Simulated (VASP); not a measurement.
Gd3Ru:

```
Gd Ru
1.0
     5.17284    0.00000    0.00000
    -2.58642    4.47981    0.00000
     0.00000    0.00000    4.19338
Gd Ru
3 1
Direct
  0.50000 0.00000 0.00000
  0.00000 0.50000 0.00000
  0.50000 0.50000 0.00000
  0.00000 0.00000 0.50000
```

The cell was generated, and may not be a known phase.

- Program: VASP 6.6.1
- Task: relaxation of cell and atoms
- Functional: PBE
- Potentials or basis: VASP PAW PBE potentials, release 64 (Gd, Ru_pv)
- Cutoff: 600 eV
- k mesh: 6 × 6 × 4
- Occupations: gaussian, width 0.1 eV
- Spin: collinear spin, ferromagnetic start
- Starting moments: [7.0, 7.0, 7.0, 0.0] μB

At the start: pressure 12.9 GPa; volume 24.29 Å³/atom.

Where does the relaxation end?

Over 7 steps the energy falls by 1238.5 meV/atom and the volume is 24.68 Å³/atom (+1.6 %); space group P6/mmm (No. 191, to 0.1 Å) before and after; moment 21.69 μB per cell.

The path:
```tsv
step	energy change (eV)	largest force (eV/Å)	pressure (GPa)	volume (Å³)
1	0.0000	0.0000	12.95	97.17
2	-3.8863	0.0000	-6.89	122.98
3	-3.8782	0.0000	-6.72	122.43
4	-4.8345	0.0000	-2.84	105.03
5	-4.9539	0.0000	-0.05	98.71
6	-4.9539	0.0000	0.21	98.24
7	-4.9541	0.0000	-0.10	98.73
```

Final structure:
```yaml
crystal:
  lattice:
    - [6.18850, 0.00000, 0.00000]
    - [-3.09425, 5.35940, 0.00000]
    - [0.00000, 0.00000, 2.97665]
  atoms:
    - { symbol: Gd, position: [0.50000, 0.00000, 0.00000] }
    - { symbol: Gd, position: [0.00000, 0.50000, 0.00000] }
    - { symbol: Gd, position: [0.50000, 0.50000, 0.00000] }
    - { symbol: Ru, position: [0.00000, 0.00000, 0.50000] }
```

Caveat: the k points lie up to 0.53 Å⁻¹ apart in the final cell; a cell axis changed by over 15 % at a fixed basis, so the end point is rough; semilocal functionals describe open f shells poorly, which spoils levels, moments and volumes.

The PBE cell relaxation behind this (4 atoms in its input) needed 22 min of wall time on 4 MPI ranks of AMD EPYC 9R45 (Zen 5). Command: `mpirun -np 4 vasp_std > vasp.out`. The host was shared, so the time is rough.
